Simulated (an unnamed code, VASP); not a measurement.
## KBr in VASP and in the unnamed code

The input POSCAR:

```
KBr
1.0
    4.5592982998      0.0000000000      0.0000000000
   -2.2796491499      3.9484681511      0.0000000000
    0.0000000000      0.0000000000      8.0200647660
K Br
2 2
Direct
    0.0000000000      0.0000000000      0.0000000000
    0.0000000000      0.0000000000      0.5000000000
    0.3333333333      0.6666666667      0.2500000000
    0.6666666667      0.3333333333      0.7500000000
```

Contents of INCAR.step1:

```
SYSTEM = KBr
PREC = Accurate ; ENCUT = 400
EDIFF = 1E-5 ; ISMEAR = 0
SIGMA = 0.01 ; LREAL = .False.
LASPH = .True. ; NELM = 120
ALGO = Normal ; ISIF = 2
LWAVE = .True. ; LCHARG = .False.
GGA = PE ; NBANDS = 24
GGA_COMPAT = .False.
```

INCAR.step2

```
SYSTEM = KBr
PREC = Accurate ; ENCUT = 400
EDIFF = 1E-6 ; ISMEAR = 0
SIGMA = 0.01 ; LREAL = .False.
LASPH = .True. ; NELM = 120
ALGO = Normal ; ISIF = 2
LWAVE = .False. ; LCHARG = .False.
GGA = PE ; LHFCALC = .True.
AEXX = 0.3 ; HFSCREEN = 0.3
PRECFOCK = Normal ; ISTART = 1
NBANDS = 24 ; GGA_COMPAT = .False.
```

File KPOINTS:

```
Automatic mesh
0
Gamma
  6 6 2
  0 0 0
```

Input for the unnamed code:

```yaml
crystal:
  lattice:
    - [4.5592982998, 0.0, 0.0]
    - [-2.2796491499, 3.9484681511, 0.0]
    - [0.0, 0.0, 8.020064766]
  atoms:
    - { symbol: K, position: [0.0, 0.0, 0.0] }
    - { symbol: K, position: [0.0, 0.0, 0.5] }
    - { symbol: Br, position: [0.3333333333, 0.6666666667, 0.25] }
    - { symbol: Br, position: [0.6666666667, 0.3333333333, 0.75] }
kpoints:
  mp_grid: { grid: [6, 6, 2] }
hamiltonian:
  xc: { exchange: pbe, correlation: pbe, exx: { coeff: 0.3, omega: 0.3 } }
scf:
  occupations: { method: fixed }
  n_extra_bands: 5
output:
  forces: true
  stress: true
  eigenvalues: true
```

Alike in both runs: task single point; functional PBE-based screened hybrid with a share of 0.3 of exact exchange and HFSCREEN = 0.3; k mesh 6 × 6 × 2; no spin polarisation.

```csv
,VASP,unnamed code
version,VASP 6.6.1,unnamed code
potentials or method,"VASP PAW PBE potentials, release 64 (K_sv, Br)",plane waves
plane-wave cutoff (eV),400,420
occupations,"gaussian, width 0.01 eV",fixed
valence electrons in the cell,32,32
```

|  | VASP | unnamed code | unnamed code less VASP |
| --- | --- | --- | --- |
| gap on the k mesh at the Fermi level (eV) | 5.48 | 5.48 | +0.004 |
| pressure (GPa) | 0.4 | 0.4 | -0.01 |

VASP's potentials were made for PBE, not for PBE-based screened hybrid. The unnamed code's warnings: stress exchange threshold loose, stress scf threshold loose.

Time and hardware:

- unnamed code: 20 s of wall time on 4 threads of an Arm Neoverse V2, started by `dft run input.yaml --threads 4 --pin off --max-ram 3686MiB --backend cpu --events-out ev --progress --plain --runs-dir out`.

Each run was timed once on a host shared with other jobs, which can slow it. A time includes anything else that the run computed. The unnamed code was a development build.
